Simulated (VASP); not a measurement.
Mn3Cu: single point with PBEsol

The system is Mn3Cu.

```
Mn Cu
1.0
     3.31164    0.00000    0.00000
     0.00000    3.31164    0.00000
     0.00000    0.00000    3.31164
Mn Cu
3 1
Direct
  0.00000 0.50000 0.50000
  0.50000 0.00000 0.50000
  0.50000 0.50000 0.00000
  0.00000 0.00000 0.00000
```

* Program: VASP 6.6.1
* Task: single point
* Functional: PBEsol
* Potentials or basis: VASP PAW PBE potentials, release 64 (Mn_pv, Cu)
* Cutoff: 520 eV
* k mesh: 12 × 12 × 12
* Occupations: gaussian, width 0.1 eV
* Spin: no spin polarisation
* Dipole correction: no
* Further INCAR settings: ALGO = Fast; EDIFF = 1e-06; NBANDS = 33

The pressure is 56.9 GPa. The band gap on the k mesh is zero (bands 25 and 26 overlap by 1.72 eV).

Levels at points of the mesh, in eV from the Fermi level:
| k point | band 21 | band 22 | band 23 | band 24 | band 25 | band 26 | band 27 | band 28 | band 29 | band 30 |
| --- | --- | --- | --- | --- | --- | --- | --- | --- | --- | --- |
| (0.00, 0.00, 0.00) | -1.69 | 0.47 | 0.47 | 0.47 | 1.15 | 1.15 | 1.93 | 2.37 | 2.37 | 2.37 |
| (0.50, 0.00, 0.00) | -1.27 | -1.27 | -0.96 | -0.93 | -0.36 | -0.09 | -0.09 | 0.22 | 0.24 | 1.16 |
| (0.50, 0.50, 0.00) | -2.77 | -2.77 | -1.01 | -1.01 | -0.57 | -0.57 | -0.53 | 0.39 | 0.39 | 2.18 |
| (0.50, 0.50, 0.50) | -1.84 | -0.56 | -0.56 | -0.56 | 0.38 | 0.38 | 0.38 | 0.60 | 0.77 | 0.77 |

Run time: 71 s on 1 thread of AMD EPYC 9R45 96-Core Processor (Zen 5), on a shared host, peak memory 0.18 GiB.

Caveat: the cell stands under pressure; the PAW data sets were made with another functional, which shifts forces and pressure a little; the run has no spin polarisation. Spin polarisation is off, so any magnetic state and its effect on volume and gap are missing.
